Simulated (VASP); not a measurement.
# C (P6_3/mmc) in VASP: further runs

The runs below take C through single point, with PBEsol+D3(BJ).

All numbers are computed with VASP 6.6.1; they aren't measurements. Logs are shortened: lines on timing, memory, paths and dates and some standing lists are left out, and cuts for length are marked.

### Step 1. The cell of the first run

It takes space group P6_3/mmc (No. 194, hexagonal). The conventional cell has a = 2.377 Å, b = 2.377 Å, c = 6.362 Å, α = 90.00°, β = 90.00°, γ = 120.00°. C (site symmetry -6m2) has 3 C at 1.37 Å within 1.8 Å. C (site symmetry -6m2) has 3 C at 1.37 Å within 1.8 Å.

### Step 2. Single point, PBEsol+D3(BJ) (7.78 Å³/atom)

The input, INCAR:

```
ALGO = Normal ; EDIFF = 1E-7
ENCUT = 520 ; GGA = PS
ISIF = 2 ; ISMEAR = 0
IVDW = 12 ; LASPH = True
LCHARG = False ; LREAL = False
LWAVE = False ; NBANDS = 16
NELM = 60 ; PREC = Accurate
SIGMA = 0.15
```

The input, KPOINTS:

```
k-points
0
Gamma
  21 21 8
```

The input, POSCAR:

```
C
1.0
    2.3766915230      0.0000000000      0.0000000000
   -1.1883457615      2.0582752358      0.0000000000
    0.0000000000      0.0000000000      6.3623732078
C
4
Direct
    0.0000000000      0.0000000000      0.0025000000
    0.0000000000      0.0000000000      0.5025000000
    0.3333333333      0.6666666667      0.0025000000
    0.6666666667      0.3333333333      0.5025000000
```

Potentials or basis: VASP PAW PBE potentials, release 64 (C).

On the command line:

```sh
> cat potpaw_PBE.64/C/POTCAR > POTCAR
> mpirun -np 1 vasp_std > vasp.out
```

OUTCAR:

```text
EDIFF = 1E-7
   ENCUT = 520
   GGA = PS
   ISIF = 2
   ISMEAR = 0
   IVDW = 12
   LASPH = True
   LREAL = False
   NELM = 60
   PREC = Accurate
 IVDW          = 12

 ion  position               nearest neighbor table
   1  0.000  0.000  0.002-   3 1.37   3 1.37   3 1.37
   2  0.000  0.000  0.502-   4 1.37   4 1.37   4 1.37
   3  0.333  0.667  0.002-   1 1.37   1 1.37   1 1.37
   4  0.667  0.333  0.502-   2 1.37   2 1.37   2 1.37

  LATTYP: Found a hexagonal cell.
 ALAT       =     2.3766915230
 C/A-ratio  =     2.6769873777

  Lattice vectors:

 A1 = (   2.3766915230,   0.0000000000,   0.0000000000)
 A2 = (  -1.1883457615,   2.0582752358,   0.0000000000)
 A3 = (   0.0000000000,   0.0000000000,   6.3623732078)

Analysis of symmetry for initial positions (statically):
=====================================================================
 Subroutine PRICEL returns:
 Original cell was already a primitive cell.

 Routine SETGRP: Setting up the symmetry group for a
 hexagonal supercell.

 Subroutine GETGRP returns: Found 24 space group operations
 (whereof  6 operations were pure point group operations)
 out of a pool of 24 trial point group operations.

The static configuration has the point symmetry C_3v.
 The point group associated with its full space group is D_6h.

Analysis of symmetry for dynamics (positions and initial velocities):
=====================================================================
 Subroutine PRICEL returns:
 Original cell was already a primitive cell.

 Routine SETGRP: Setting up the symmetry group for a
 hexagonal supercell.

 Subroutine GETGRP returns: Found 24 space group operations
 (whereof  6 operations were pure point group operations)
 out of a pool of 24 trial point group operations.

The dynamic configuration has the point symmetry C_3v.
 The point group associated with its full space group is D_6h.

 Subroutine INISYM returns: Found 24 space group operations
 (whereof  6 operations are pure point group operations),
 and found     1 'primitive' translations

----------------------------------------------------------------------------------------

                                     Primitive cell

  volume of cell :      31.1240

  direct lattice vectors                    reciprocal lattice vectors
     2.376691523  0.000000000  0.000000000     0.420752963  0.242921836  0.000000000
    -1.188345761  2.058275236  0.000000000     0.000000000  0.485843673  0.000000000
     0.000000000  0.000000000  6.362373208     0.000000000  0.000000000  0.157174056

[... 92 lines left out ...]
   NFREE  =      0    steps in history (QN), initial steepest desc. (CG)
   ISIF   =      2    stress and relaxation
   ISYM   =      2    0-nonsym 1-usesym 2-fastsym
   POTIM  = 0.5000    time-step for ionic-motion
   TEBEG  =    0.0;   TEEND  =   0.0 temperature during run
   PSTRESS=    0.0 pullay stress
   NELECT =      16.0000    total number of electrons
   NUPDOWN=      -1.0000    fix difference up-down
   EMIN   =  10.00;   EMAX   =-10.00  energy-range for DOS
   EFERMI =   0.00;   METHOD = LEGACY
   ISMEAR =     0;   SIGMA  =   0.15  broadening in eV -4-tet -1-fermi 0-gaus
   EFERMI_NEDOS =   21; number of points for ismear=-14 and -15
   IALGO  =     38    algorithm
   IMIX   =      4    mixing-type and parameters
     AMIX     =   0.40;   BMIX     =  1.00
     AMIX_MAG =   1.60;   BMIX_MAG =  1.00
  volume/ion in A,a.u.               =       7.78        52.51
  Fermi-wavevector in a.u.,A,eV,Ry     =   1.311444  2.478269 23.400454  1.719885
  Thomas-Fermi vector in A             =   2.441905
   LORBIT       =      0    0 simple, 1 ext, 2 COOP (PROOUT), +10 PAW based schemes
   GGA     = PS    functional components
   LHFCALC =     F    Hartree Fock is set to
   AEXX    =    0.0000 exact exchange contribution
   IVDW    =    12    specifies the selected vdW correction
   LEPSILON=     F    determine dielectric tensor
   LRPA    =     F    only Hartree local field effects (RPA)
 non-spin polarized calculation
 Gauss-broadening in eV      SIGMA  =   0.15
  energy-cutoff  :      520.00
  volume of cell :       31.12
 maximum number of plane-waves:       864
 NGX is ok and might be reduce to    18

 number of electron      16.0000005 magnetization

 Free energy of the ion-electron system (eV)
  ---------------------------------------------------
  ext. energy  EPLUGINS =         0.00000000
  ---------------------------------------------------
  free energy    TOTEN  =       -38.19319928 eV

  energy without entropy =      -38.19234878  energy(sigma->0) =      -38.19277403

 E-fermi :   5.7451     XC(G=0): -11.1492

 val. band max:        5.7447702813   @ k =   0.3333   0.3333   0.2500
 cond. band min:       5.7462139141   @ k =   0.3333   0.3333   0.5000
 fundamental gap:      0.0014436328
 Fermi energy:         5.7450566307

 k-point     1 :       0.0000    0.0000    0.0000
  band No.  band energies     occupation
      1     -14.7991      2.00000
      2     -14.3589      2.00000
      3      -3.7991      2.00000
      4      -1.2669      2.00000
      5       2.8589      2.00000
      6       2.8589      2.00000
[... 433 lines left out ...]
      3      -1.8101      2.00000
      4      -1.5262      2.00000
      5      -1.4075      2.00000
      6       0.0688      2.00000
[... 8 lines left out ...]
     15      19.0908      0.00000
     16      19.3621      0.00000

 [... further k-points ...]

------------------------ aborting loop because EDIFF is reached ----------------------------------------

 Edisp (eV)   -0.44810

 E8    (eV) :    -0.2180

  FORCE on cell =-STRESS in cart. coord.  units (eV):
  Direction    XX          YY          ZZ          XY          YZ          ZX
  --------------------------------------------------------------------------------------
  -------------------------------------------------------------------------------------
  Total      10.81524    10.81524     0.25551    -0.00000     0.00000     0.00000
  in kB     556.73857   556.73857    13.15305    -0.00000     0.00000     0.00000
  external pressure =      375.54 kB  Pullay stress =        0.00 kB

 VOLUME and BASIS-vectors are now :
 -----------------------------------------------------------------------------
  energy-cutoff  :      520.00
  volume of cell :       31.12
      direct lattice vectors                 reciprocal lattice vectors
     2.376691523  0.000000000  0.000000000     0.420752963  0.242921836  0.000000000
    -1.188345761  2.058275236  0.000000000     0.000000000  0.485843673  0.000000000
     0.000000000  0.000000000  6.362373208     0.000000000  0.000000000  0.157174056

 POSITION                                       TOTAL-FORCE (eV/Angst)
 -----------------------------------------------------------------------------------
      0.00000      0.00000      0.01591        -0.000000      0.000000     -0.000000
      0.00000      0.00000      3.19709         0.000000     -0.000000     -0.000000
     -0.00000      1.37218      0.01591         0.000000      0.000000     -0.000000
      1.18835      0.68609      3.19709        -0.000000     -0.000000      0.000000
 -----------------------------------------------------------------------------------
    total drift:                                0.000000      0.000000     -0.000002

  FREE ENERGIE OF THE ION-ELECTRON SYSTEM (eV)
  ---------------------------------------------------
  free  energy   TOTEN  =       -38.6413003825 eV

  energy  without entropy=      -38.6404498807  energy(sigma->0) =      -38.64087513
```

stdout:

```text
POSCAR found type information on POSCAR C
 POSCAR found :  1 types and       4 ions
 scaLAPACK will be used
 -----------------------------------------------------------------------------
|                                                                             |
|                                                                             |
|     You enforced a specific xc type in the INCAR file but a different       |
|     I HOPE YOU KNOW WHAT YOU ARE DOING!                                     |
|                                                                             |
 -----------------------------------------------------------------------------

 LDA part: xc-table for (Slater+PW92), standard interpolation
 POSCAR, INCAR and KPOINTS ok, starting setup
 FFT: planning ... GRIDC
 FFT: planning ... GRID_SOFT
 FFT: planning ... GRID
 WAVECAR not read
 entering main loop
```

Run time: 78 s. Hardware: 1 thread of AMD EPYC 7R13 (Zen 3), shared host; peak memory 0.18 GiB.

Results:

```
Free energy                : -38.6413 eV
Pressure                   : 37.6 GPa
Band gap on the k mesh     : zero (bands 8 and 9 overlap by 0.05 eV)
Dispersion energy per atom : -0.112 eV
```

Caveat: the stress differs along the axes, from 1 to 56 GPa; the PAW data sets were made with another functional, which shifts forces and pressure a little.

### Step 3. Single point, PBEsol+D3(BJ) (7.78 Å³/atom)

The input, INCAR:

```
SYSTEM = C
PREC = Accurate ; ENCUT = 520
EDIFF = 1E-7 ; ISMEAR = 0
SIGMA = 0.15 ; LREAL = .FALSE.
LASPH = .TRUE. ; NELM = 100
ALGO = Normal ; ISIF = 2
LWAVE = .FALSE. ; LCHARG = .FALSE.
GGA = PS ; IVDW = 12
NBANDS = 16
```

The input, KPOINTS:

```
Automatic mesh
0
G
  21 21 8
  0 0 0
```

The input, POSCAR:

```
C
1.0
    2.4543614205      0.0000000000      0.0000000000
   -1.2271807103      2.1255393402      0.0000000000
    0.0000000000      0.0000000000      5.9660617410
C
4
Direct
    0.0000000000      0.0000000000      0.0025000000
    0.0000000000      0.0000000000      0.5025000000
    0.3333333333      0.6666666667      0.0025000000
    0.6666666667      0.3333333333      0.5025000000
```

Potentials or basis: VASP PAW PBE potentials, release 64 (C).

On the command line:

```sh
> cat potpaw_PBE.64/C/POTCAR > POTCAR
> mpirun -np 1 vasp_std > vasp.out
```

It took 72 s on 1 thread of AMD EPYC 7R13 (Zen 3), shared host; peak memory 0.18 GiB.

It converged, with:

* Free energy: -38.9585 eV
* Pressure: 4.3 GPa
* Band gap on the k mesh: zero (bands 8 and 9 overlap by 0.11 eV)
* Dispersion energy per atom: -0.123 eV

Stress tensor (GPa, compression positive):
```
3.28 0.00 0.00
0.00 3.28 0.00
0.00 0.00 6.30
```

Levels at points of the mesh, in eV from the Fermi level:
```tsv
k point	band 6	band 7	band 8	band 9	band 10	band 11
(0.00, 0.00, 0.00)	-2.92	-2.86	-2.86	5.33	8.41	8.41
(0.00, 0.00, 0.50)	-2.89	-2.89	-2.89	8.48	8.48	8.48
```

Caveat: the cell stands under pressure; the PAW data sets were made with another functional, which shifts forces and pressure a little.

### Step 4. Single point, PBEsol+D3(BJ) (7.99 Å³/atom)

This run uses another cell than the first one, of 7.99 Å³/atom.

The input, INCAR:

```
SYSTEM = C
PREC = Accurate
ENCUT = 520
EDIFF = 1E-7
ISMEAR = 0
SIGMA = 0.15
LREAL = .FALSE.
LASPH = .TRUE.
NELM = 80
ALGO = Normal
ISIF = 2
LWAVE = .FALSE.
LCHARG = .FALSE.
GGA = PS
IVDW = 12
NBANDS = 16
```

The input, KPOINTS:

```
regular mesh
0
G
  21 21 8
  0 0 0
```

The input, POSCAR:

```
C
1.0
    2.3031390432      0.0000000000      0.0000000000
   -1.1515695216      1.9945769199      0.0000000000
    0.0000000000      0.0000000000      6.9554799105
C
4
Direct
    0.0000000000      0.0000000000      0.0025000000
    0.0000000000      0.0000000000      0.5025000000
    0.3333333333      0.6666666667      0.0025000000
    0.6666666667      0.3333333333      0.5025000000
```

On the command line:

```sh
> cat potpaw_PBE.64/C/POTCAR > POTCAR
> mpirun -np 1 vasp_std > vasp.out
```

Run time: 91 s. Hardware: 1 thread of AMD EPYC 7R13 (Zen 3), shared host; peak memory 0.19 GiB.

The run converged. Its results:

```yaml
Free_energy: -37.6233 eV
Pressure: 70.8 GPa
Band_gap_on_the_k_mesh: zero (bands 8 and 9 overlap by 0.02 eV)
Dispersion_energy_per_atom: -0.097 eV
```

Stress tensor (GPa, compression positive):
```
107.08   0.00   0.00
  0.00 107.08   0.00
  0.00   0.00  -1.79
```

Levels at points of the mesh, in eV from the Fermi level:
| k point | band 4 | band 5 | band 6 | band 7 | band 8 | band 9 | band 10 | band 11 | band 12 | band 13 |
| --- | --- | --- | --- | --- | --- | --- | --- | --- | --- | --- |
| (0.00, 0.00, 0.00) | -8.31 | -2.83 | -2.83 | -2.83 | -2.83 | 2.97 | 8.75 | 9.74 | 9.74 | 9.77 |
| (0.00, 0.00, 0.50) | -9.14 | -2.83 | -2.83 | -2.83 | -2.83 | 5.32 | 5.32 | 9.76 | 9.76 | 9.76 |

Caveat: the stress differs along the axes, from -2 to 107 GPa; the PAW data sets were made with another functional, which shifts forces and pressure a little.

(Part 1 of 2 ends here.)
